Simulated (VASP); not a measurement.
# Ga2Sb2CO in VASP: notebook

The runs below take Ga2Sb2CO through single point, with PBE+D3(BJ).

Program: VASP 6.6.1. These are calculated values, not measurements. Logs are shortened: lines on timing, memory, paths and dates and some standing lists are left out, and cuts for length are marked.

## 1. The cell of the first run

The cell holds a slab with vacuum, 6 atoms: a = 4.334 Å, b = 4.334 Å, c = 23.620 Å, α = 90.00°, β = 90.00°, γ = 120.00°.

## 2. Single point, PBE+D3(BJ)

The input, INCAR:

```
PREC = Accurate
ENCUT = 520
EDIFF = 1E-6
ISMEAR = 0
SIGMA = 0.1
LREAL = False
LASPH = True
NELM = 100
ALGO = Normal
ISIF = 2
LWAVE = False
LCHARG = False
LDIPOL = True
IDIPOL = 3
DIPOL = 0.5 0.5 0.352
GGA = PE
IVDW = 12
NBANDS = 32
```

The input, KPOINTS:

```
Automatic mesh
0
Gamma
  6 6 1
```

The input, POSCAR:

```
Ga2Sb2CO
1.0
    4.3343814647      0.0000000000      0.0000000000
   -2.1671907324      3.7536844581      0.0000000000
    0.0000000000      0.0000000000     23.6197422994
Sb Ga O C
2 2 1 1
Direct
    0.0000000000      0.0000000000      0.1693498578
    0.3333333333      0.6666666667      0.3259656336
    0.3333333333      0.6666666667      0.2068080104
    0.6666666667      0.3333333333      0.3585874135
    0.6666666667      1.0000000000      0.5025347927
    0.6666666667      1.0000000000      0.5512228768
```

Potentials or basis: VASP PAW PBE potentials, release 64 (Sb, Ga_d, O, C).

Launch:

```console
$ cat potpaw_PBE.64/Sb/POTCAR potpaw_PBE.64/Ga_d/POTCAR potpaw_PBE.64/O/POTCAR potpaw_PBE.64/C/POTCAR > POTCAR
$ mpirun -np 1 vasp_std > vasp.out
```

OUTCAR:

```text
PREC = Accurate
   ENCUT = 520
   EDIFF = 1E-6
   ISMEAR = 0
   LREAL = False
   LASPH = True
   NELM = 100
   ISIF = 2
   GGA = PE
   IVDW = 12
 IVDW          = 12

 ion  position               nearest neighbor table
   1  0.000  0.000  0.169-   3 2.65   3 2.65   3 2.65
   2  0.333  0.667  0.326-   4 2.62   4 2.62   4 2.62   3 2.81
   3  0.333  0.667  0.207-   1 2.65   1 2.65   1 2.65   2 2.81
   4  0.667  0.333  0.359-   2 2.62   2 2.62   2 2.62
   5  0.667  0.000  0.503-   6 1.15
   6  0.667  0.000  0.551-   5 1.15

  LATTYP: Found a hexagonal cell.
 ALAT       =     4.3343814647
 C/A-ratio  =     5.4493916818

  Lattice vectors:

 A1 = (   4.3343814647,   0.0000000000,   0.0000000000)
 A2 = (  -2.1671907324,   3.7536844581,   0.0000000000)
 A3 = (   0.0000000000,   0.0000000000,  23.6197422994)

Analysis of symmetry for initial positions (statically):
=====================================================================
 Subroutine PRICEL returns:
 Original cell was already a primitive cell.

 Routine SETGRP: Setting up the symmetry group for a
 hexagonal supercell.

 Subroutine GETGRP returns: Found  1 space group operations
 (whereof  1 operations were pure point group operations)
 out of a pool of 24 trial point group operations.

The static configuration has the point symmetry C_1 .

Analysis of symmetry for dynamics (positions and initial velocities):
=====================================================================
 Subroutine PRICEL returns:
 Original cell was already a primitive cell.

 Routine SETGRP: Setting up the symmetry group for a
 hexagonal supercell.

 Subroutine GETGRP returns: Found  1 space group operations
 (whereof  1 operations were pure point group operations)
 out of a pool of 24 trial point group operations.

The dynamic configuration has the point symmetry C_1 .

 Subroutine INISYM returns: Found  1 space group operations
 (whereof  1 operations are pure point group operations),
 and found     1 'primitive' translations

----------------------------------------------------------------------------------------

                                     Primitive cell

  volume of cell :     384.2909

  direct lattice vectors                    reciprocal lattice vectors
     4.334381465  0.000000000  0.000000000     0.230713427  0.133202459  0.000000000
    -2.167190732  3.753684458  0.000000000     0.000000000  0.266404918  0.000000000
     0.000000000  0.000000000 23.619742299     0.000000000  0.000000000  0.042337464

  length of vectors
     4.334381465  4.334381465 23.619742299     0.266404918  0.266404918  0.042337464

  position of ions in fractional coordinates (direct lattice)
     0.000000000  0.000000000  0.169349858
     0.333333333  0.666666667  0.325965634
     0.333333333  0.666666667  0.206808010
     0.666666667  0.333333333  0.358587413
     0.666666667  0.000000000  0.502534793
     0.666666667  0.000000000  0.551222877

  ion indices of the primitive-cell ions
   primitive index   ion index
                 1           1
                 2           2
                 3           3
                 4           4
                 5           5
                 6           6

----------------------------------------------------------------------------------------

 KPOINTS: Automatic mesh

Automatic generation of k-mesh.
 Grid dimensions read from file:
 generate k-points for:    6    6    1

 Generating k-lattice:

  Cartesian coordinates                     Fractional coordinates (reciprocal lattice)
     0.038452238  0.022200410  0.000000000     0.166666667  0.000000000  0.000000000
     0.000000000  0.044400820  0.000000000     0.000000000  0.166666667  0.000000000
     0.000000000  0.000000000  0.042337464     0.000000000  0.000000000  1.000000000

  Length of vectors
     0.044400820  0.044400820  0.042337464

  Shift w.r.t. Gamma in fractional coordinates (k-lattice)
     0.000000000  0.000000000  0.000000000

 Subroutine IBZKPT returns following result:
 ===========================================

 Found     20 irreducible k-points:

 Following reciprocal coordinates:
            Coordinates               Weight
  0.000000  0.000000  0.000000      1.000000
  0.166667  0.000000  0.000000      2.000000
  0.000000  0.166667  0.000000      2.000000
 -0.166667  0.166667  0.000000      2.000000
  0.333333  0.000000  0.000000      2.000000
  0.000000  0.333333  0.000000      2.000000
[... 12 lines left out ...]
  0.500000 -0.166667  0.000000      2.000000
  0.333333  0.333333  0.000000      2.000000
   k-points           NKPTS =     20   k-points in BZ     NKDIM =     20   number of bands    NBANDS=     32
   number of dos      NEDOS =    301   number of ions     NIONS =      6
   total plane-waves  NPLWV = 184320
   dimension x,y,z NGX =    32 NGY =   32 NGZ =  180
   dimension x,y,z NGXF=    64 NGYF=   64 NGZF=  360
   ions per type =               2   2   1   1
   NGX,Y,Z   is equivalent  to a cutoff of  12.27, 12.27, 12.67 a.u.
   NGXF,Y,Z  is equivalent  to a cutoff of  24.55, 24.55, 25.34 a.u.
 SYSTEM =  unknown system
   PREC   = accura    normal or accurate (medium, high low for compatibility)
   ISTART =      0    job   : 0-new  1-cont  2-samecut
   ICHARG =      2    charge: 1-file 2-atom 10-const
   ISPIN  =      1    spin polarized calculation?
   LNONCOLLINEAR =      F non collinear calculations
   LSORBIT =      F    spin-orbit coupling
   LASPH  =      T    aspherical Exc in radial PAW
   ENCUT  =  520.0 eV  38.22 Ry    6.18 a.u.   8.06  8.06 43.92*2*pi/ulx,y,z
   NELM   =    100;   NELMIN=  2; NELMDL= -5     # of ELM steps
   EDIFF  = 0.1E-05   stopping-criterion for ELM
   LREAL  =      F    real-space projection
[... 7 lines left out ...]
   TEBEG  =    0.0;   TEEND  =   0.0 temperature during run
   PSTRESS=    0.0 pullay stress
   NELECT =      46.0000    total number of electrons
   NUPDOWN=      -1.0000    fix difference up-down
   EMIN   =  10.00;   EMAX   =-10.00  energy-range for DOS
   EFERMI =   0.00;   METHOD = LEGACY
   ISMEAR =     0;   SIGMA  =   0.10  broadening in eV -4-tet -1-fermi 0-gaus
   EFERMI_NEDOS =   21; number of points for ismear=-14 and -15
   IALGO  =     38    algorithm
   IMIX   =      4    mixing-type and parameters
     AMIX     =   0.40;   BMIX     =  1.00
     AMIX_MAG =   1.60;   BMIX_MAG =  1.00
  volume/ion in A,a.u.               =      64.05       432.22
  Fermi-wavevector in a.u.,A,eV,Ry     =   0.806815  1.524660  8.856724  0.650951
  Thomas-Fermi vector in A             =   1.915318
   LORBIT       =      0    0 simple, 1 ext, 2 COOP (PROOUT), +10 PAW based schemes
   GGA     = PE    functional components
   LHFCALC =     F    Hartree Fock is set to
   AEXX    =    0.0000 exact exchange contribution
   IVDW    =    12    specifies the selected vdW correction
   LEPSILON=     F    determine dielectric tensor
   LRPA    =     F    only Hartree local field effects (RPA)
 non-spin polarized calculation
 Gauss-broadening in eV      SIGMA  =   0.10
  energy-cutoff  :      520.00
  volume of cell :      384.29
 maximum number of plane-waves:     10378
   NGX = 17   NGY = 17   NGZ = 87

 dipolmoment           0.000000      0.000000      0.000050 electrons x Angstroem

 number of electron      46.0000009 magnetization

 dipolmoment           0.000000      0.000000     -0.101849 electrons x Angstroem

 Free energy of the ion-electron system (eV)
  ---------------------------------------------------
  ext. energy  EPLUGINS =         0.00000000
  ---------------------------------------------------
  free energy    TOTEN  =       -28.26026128 eV

  energy without entropy =      -28.25379044  energy(sigma->0) =      -28.25702586

 E-fermi :  -0.9567     XC(G=0):  -4.1493

 val. band max:       -0.9748263791   @ k =   0.0000   0.0000   0.0000
 cond. band min:      -0.9337720794   @ k =   0.3333   0.3333   0.0000
 fundamental gap:      0.0410542997
 Fermi energy:        -0.9567468900

 k-point     1 :       0.0000    0.0000    0.0000
  band No.  band energies     occupation
      1     -26.8881      2.00000
      2     -16.5179      2.00000
      3     -16.4717      2.00000
      4     -16.4709      2.00000
      5     -16.4101      2.00000
      6     -16.4095      2.00000
[... 24 lines left out ...]
     31       2.4175      0.00000
     32       2.7209      0.00000

 k-point     2 :       0.1667    0.0000    0.0000
  band No.  band energies     occupation
      1     -26.8865      2.00000
      2     -16.5141      2.00000
      3     -16.4757      2.00000
      4     -16.4713      2.00000
      5     -16.4121      2.00000
      6     -16.4057      2.00000
[... 24 lines left out ...]
     31       2.8709      0.00000
     32       2.9474      0.00000

 k-point     3 :       0.0000    0.1667    0.0000
  band No.  band energies     occupation
      1     -26.8865      2.00000
      2     -16.5141      2.00000
      3     -16.4753      2.00000
      4     -16.4717      2.00000
      5     -16.4124      2.00000
      6     -16.4054      2.00000
[... 24 lines left out ...]
     31       2.8712      0.00000
     32       2.9368      0.00000

 k-point     4 :      -0.1667    0.1667    0.0000
  band No.  band energies     occupation
      1     -26.8865      2.00000
      2     -16.5142      2.00000
      3     -16.4759      2.00000
      4     -16.4711      2.00000
      5     -16.4119      2.00000
      6     -16.4059      2.00000
[... 514 lines left out ...]
     31       3.8379      0.00000
     32       4.0715      0.00000

 k-point    19 :       0.5000   -0.1667    0.0000
  band No.  band energies     occupation
      1     -26.8813      2.00000
      2     -16.5026      2.00000
      3     -16.4877      2.00000
      4     -16.4730      2.00000
      5     -16.4178      2.00000
      6     -16.3945      2.00000
[... 24 lines left out ...]
     31       3.7727      0.00000
     32       4.0964      0.00000

 k-point    20 :       0.3333    0.3333    0.0000
  band No.  band energies     occupation
      1     -26.8803      2.00000
      2     -16.4977      2.00000
      3     -16.4912      2.00000
      4     -16.4744      2.00000
      5     -16.4178      2.00000
      6     -16.3940      2.00000
[... 24 lines left out ...]
     31       4.3844      0.00000
     32       4.5822      0.00000

------------------------ aborting loop because EDIFF is reached ----------------------------------------

 vacuum level on the upper side and lower side of the slab       (xc-potential included)        -0.637         0.465

 Edisp (eV)   -0.98492

 E8    (eV) :    -0.4592

  FORCE on cell =-STRESS in cart. coord.  units (eV):
  Direction    XX          YY          ZZ          XY          YZ          ZX
  --------------------------------------------------------------------------------------
  -------------------------------------------------------------------------------------
  Total      -0.05632    -0.04932    -1.10818    -0.00674     0.00472     0.02948
  in kB      -0.23482    -0.20561    -4.62020    -0.02809     0.01969     0.12290
  external pressure =       -1.69 kB  Pullay stress =        0.00 kB

 VOLUME and BASIS-vectors are now :
 -----------------------------------------------------------------------------
  energy-cutoff  :      520.00
  volume of cell :      384.29
      direct lattice vectors                 reciprocal lattice vectors
     4.334381465  0.000000000  0.000000000     0.230713427  0.133202459  0.000000000
    -2.167190732  3.753684458  0.000000000     0.000000000  0.266404918  0.000000000
     0.000000000  0.000000000 23.619742299     0.000000000  0.000000000  0.042337464

 POSITION                                       TOTAL-FORCE (eV/Angst)
 -----------------------------------------------------------------------------------
      0.00000      0.00000      4.00000        -0.001248     -0.003173      0.165810
     -0.00000      2.50246      7.69922        -0.002960      0.002444     -0.020844
     -0.00000      2.50246      4.88475         0.000131      0.000527     -0.142314
      2.16719      1.25123      8.46974        -0.004435      0.002157      0.007255
      2.88959      0.00000     11.86974         0.012401     -0.002921      0.683519
      2.88959      0.00000     13.01974        -0.003889      0.000966     -0.693427
 -----------------------------------------------------------------------------------
    total drift:                                0.000573     -0.000117      0.001273

  FREE ENERGIE OF THE ION-ELECTRON SYSTEM (eV)
  ---------------------------------------------------
  free  energy   TOTEN  =       -29.2451845158 eV

  energy  without entropy=      -29.2387136694  energy(sigma->0) =      -29.24194909

 vacuum level on the upper side and lower side of the slab         2.778         3.913
```

It took 7.3 min on 1 thread of Intel Xeon 6975P-C (Granite Rapids), shared host; peak memory 0.6 GiB.

Results:

```
Free energy                : -29.2452 eV
Largest force              : 0.693 eV/Å
Band gap on the k mesh     : 0.04 eV (least direct gap 0.14 eV)
Dispersion energy per atom : -0.164 eV
```

Forces on the atoms (eV/Å):
```
Sb  -0.001 -0.003  0.166
Sb  -0.003  0.002 -0.021
Ga   0.000  0.001 -0.142
Ga  -0.004  0.002  0.007
O    0.012 -0.003  0.684
C   -0.004  0.001 -0.693
```

Caveat: spin-orbit coupling is left out, which moves the levels of the heavy elements.

## 3. Single point, PBE+D3(BJ)

The input, INCAR:

```
SYSTEM = Ga2Sb2CO
PREC = Accurate
ENCUT = 520
EDIFF = 1E-6
ISMEAR = 0
SIGMA = 0.1
LREAL = .FALSE.
LASPH = .TRUE.
NELM = 80
ALGO = Normal
ISIF = 2
LWAVE = .FALSE.
LCHARG = .FALSE.
LDIPOL = .TRUE.
IDIPOL = 3
DIPOL = 0.5 0.5 0.352
GGA = PE
IVDW = 12
NBANDS = 32
```

The input, KPOINTS:

```
regular mesh
0
G
  6 6 1
  0 0 0
```

Changes to POSCAR since step 2:

```diff
@@ -12,3 +12,3 @@
     0.6666666667      0.3333333333      0.3585874135
-    0.6666666667      1.0000000000      0.5025347927
-    0.6666666667      1.0000000000      0.5512228768
+    0.6666666667      1.2222222222      0.5025347927
+    0.6666666667      1.2222222222      0.5512228768
```

Potentials or basis: VASP PAW PBE potentials, release 64 (Sb, Ga_d, O, C).

Launch:

```console
$ cat potpaw_PBE.64/Sb/POTCAR potpaw_PBE.64/Ga_d/POTCAR potpaw_PBE.64/O/POTCAR potpaw_PBE.64/C/POTCAR > POTCAR
$ mpirun -np 1 vasp_std > vasp.out
```

Wall time 8.8 min (1 thread of Intel Xeon 6975P-C (Granite Rapids), shared host); peak memory 0.63 GiB.

It converged, with:

```yaml
Free_energy: -29.2385 eV
Largest_force: 0.717 eV/Å
Band_gap_on_the_k_mesh: 0.06 eV (least direct gap 0.10 eV)
Dispersion_energy_per_atom: -0.164 eV
```

Forces in eV/Å, atoms in the order of the input:
```
Sb   0.000 -0.002  0.175
Sb  -0.002  0.002  0.001
Ga   0.000  0.000 -0.159
Ga  -0.003  0.004 -0.034
O    0.006 -0.007  0.717
C   -0.002  0.003 -0.701
```

Levels at points of the mesh, in eV from the valence-band top:
```tsv
k point	band 20	band 21	band 22	band 23	band 24	band 25	band 26	band 27
(0.00, 0.00, 0.00)	-1.16	-1.16	0.00	0.00	0.10	0.88	1.23	1.23
(0.50, 0.00, 0.00)	-2.55	-2.50	-1.30	-1.19	0.41	0.46	1.09	1.15
(0.00, 0.50, 0.00)	-2.55	-2.50	-1.30	-1.20	0.41	0.47	1.09	1.14
(0.50, 0.50, 0.00)	-2.55	-2.50	-1.30	-1.19	0.36	0.49	1.09	1.14
```

Caveat: spin-orbit coupling is left out, which moves the levels of the heavy elements.

## 4. Single point, PBE+D3(BJ)

The input, INCAR:

```
  PREC = Accurate
  ENCUT = 520
  EDIFF = 1E-6
  ISMEAR = 0
  SIGMA = 0.1
  LREAL = False
  LASPH = True
  NELM = 80
  ALGO = Normal
  ISIF = 2
  LWAVE = False
  LCHARG = True
  LDIPOL = True
  IDIPOL = 3
  DIPOL = 0.5 0.5 0.352
  GGA = PE
  IVDW = 12
  LELF = True
  LVHAR = True
  LVACPOTAV = True
  NBANDS = 32
```

The input, KPOINTS:

```
Automatic mesh
0
Gamma
  6 6 1
```

Changes to POSCAR since step 3:

```diff
@@ -12,3 +12,3 @@
     0.6666666667      0.3333333333      0.3585874135
-    0.6666666667      1.2222222222      0.5025347927
-    0.6666666667      1.2222222222      0.5512228768
+    0.8888888889      1.0000000000      0.5025347927
+    0.8888888889      1.0000000000      0.5512228768
```

Launch:

```console
$ cat potpaw_PBE.64/Sb/POTCAR potpaw_PBE.64/Ga_d/POTCAR potpaw_PBE.64/O/POTCAR potpaw_PBE.64/C/POTCAR > POTCAR
$ mpirun -np 1 vasp_std > vasp.out
```

It took 7.8 min on 1 thread of Intel Xeon 6975P-C (Granite Rapids), shared host; peak memory 0.61 GiB.

The run converged. Its results:

* Free energy: -29.2525 eV
* Largest force: 0.699 eV/Å
* Band gap on the k mesh: 0.04 eV (least direct gap 0.15 eV)
* Dispersion energy per atom: -0.164 eV

Forces on the atoms (eV/Å):
```
Sb  -0.001  0.000  0.165
Sb  -0.002  0.000 -0.014
Ga   0.000  0.000 -0.142
Ga  -0.002  0.000  0.023
O    0.007  0.000  0.666
C   -0.002  0.000 -0.699
```

Levels at points of the mesh, in eV from the valence-band top:
| k point | band 19 | band 20 | band 21 | band 22 | band 23 | band 24 | band 25 | band 26 | band 27 | band 28 |
| --- | --- | --- | --- | --- | --- | --- | --- | --- | --- | --- |
| (0.00, 0.00, 0.00) | -2.10 | -1.12 | -1.12 | 0.00 | 0.00 | 0.15 | 0.88 | 1.49 | 1.49 | 1.74 |
| (0.50, 0.00, 0.00) | -5.66 | -2.53 | -2.46 | -1.30 | -1.19 | 0.41 | 0.72 | 1.19 | 1.35 | 1.67 |
| (0.00, 0.50, 0.00) | -5.66 | -2.52 | -2.46 | -1.30 | -1.19 | 0.39 | 0.73 | 1.19 | 1.36 | 1.67 |
| (0.50, 0.50, 0.00) | -5.66 | -2.52 | -2.46 | -1.30 | -1.19 | 0.38 | 0.74 | 1.18 | 1.35 | 1.67 |

Caveat: spin-orbit coupling is left out, which moves the levels of the heavy elements.

## 5. Single point, PBE+D3(BJ)

The input, INCAR:

```
SYSTEM = Ga2Sb2CO
PREC     = Accurate       ! precision mode
ENCUT    = 520            ! plane-wave cutoff, eV
EDIFF    = 1E-7           ! SCF threshold, eV
ISMEAR   = 0              ! smearing method
SIGMA    = 0.1            ! smearing width, eV
LREAL    = .FALSE.        ! projectors in reciprocal space
LASPH    = .TRUE.         ! aspherical terms in the spheres
NELM     = 100            ! most SCF steps
ALGO     = Normal         ! electronic algorithm
ISIF     = 2              ! what is computed and relaxed
LWAVE    = .FALSE.        ! write WAVECAR
LCHARG   = .FALSE.        ! write CHGCAR
LDIPOL   = .TRUE.       
IDIPOL   = 3            
DIPOL    = 0.5 0.5 0.352
GGA      = PE             ! functional
IVDW     = 12             ! dispersion correction
NBANDS   = 32             ! bands
```

The input, KPOINTS:

```
Automatic mesh
0
G
  6 6 1
  0 0 0
```

Changes to POSCAR since step 4:

```diff
@@ -12,3 +12,3 @@
     0.6666666667      0.3333333333      0.3585874135
-    0.8888888889      1.0000000000      0.5025347927
-    0.8888888889      1.0000000000      0.5512228768
+    1.3333333333      0.5555555556      0.5025347927
+    1.3333333333      0.5555555556      0.5512228768
```

Launch:

```console
$ cat potpaw_PBE.64/Sb/POTCAR potpaw_PBE.64/Ga_d/POTCAR potpaw_PBE.64/O/POTCAR potpaw_PBE.64/C/POTCAR > POTCAR
$ mpirun -np 1 vasp_std > vasp.out
```

It took 9.6 min on 1 thread of Intel Xeon 6975P-C (Granite Rapids), shared host; peak memory 0.63 GiB.

Results (log left out):

```yaml
Free_energy: -29.2428 eV
Largest_force: 0.697 eV/Å
Band_gap_on_the_k_mesh: 0.03 eV (least direct gap 0.16 eV)
Dispersion_energy_per_atom: -0.164 eV
```

Forces on the atoms (eV/Å):
```
Sb  -0.001  0.002  0.162
Sb   0.001  0.000 -0.038
Ga   0.000  0.000 -0.133
Ga   0.000  0.001  0.016
O    0.000 -0.003  0.691
C    0.000  0.001 -0.697
```

Levels at points of the mesh, in eV from the valence-band top:
| k point | band 20 | band 21 | band 22 | band 23 | band 24 | band 25 | band 26 | band 27 |
| --- | --- | --- | --- | --- | --- | --- | --- | --- |
| (0.00, 0.00, 0.00) | -1.12 | -1.12 | 0.00 | 0.00 | 0.16 | 0.88 | 1.45 | 1.46 |
| (0.50, 0.00, 0.00) | -2.52 | -2.46 | -1.30 | -1.19 | 0.38 | 0.70 | 1.18 | 1.32 |
| (0.00, 0.50, 0.00) | -2.52 | -2.46 | -1.30 | -1.19 | 0.39 | 0.69 | 1.19 | 1.32 |
| (0.50, 0.50, 0.00) | -2.52 | -2.46 | -1.30 | -1.19 | 0.37 | 0.70 | 1.18 | 1.32 |

Caveat: spin-orbit coupling is left out, which moves the levels of the heavy elements.

## 6. The runs side by side

```tsv
cell	gap on the mesh (eV)	largest force (eV/Å)
as given, atomic positions A	0.04	0.69
as given, atomic positions B	0.06	0.72
as given, atomic positions C	0.04	0.70
as given, atomic positions D	0.03	0.70
```

Alike in all rows: task single point; level PBE+D3(BJ); potentials or basis VASP PAW PBE potentials, release 64 (Sb, Ga_d, O, C); no spin polarisation; k mesh 6 × 6 × 1; cutoff (eV) 520; smearing gaussian 0.1 eV.

Caveats: spin-orbit coupling is left out, which moves the levels of the heavy elements.

Absolute energies hang on the potentials; compare differences alone.
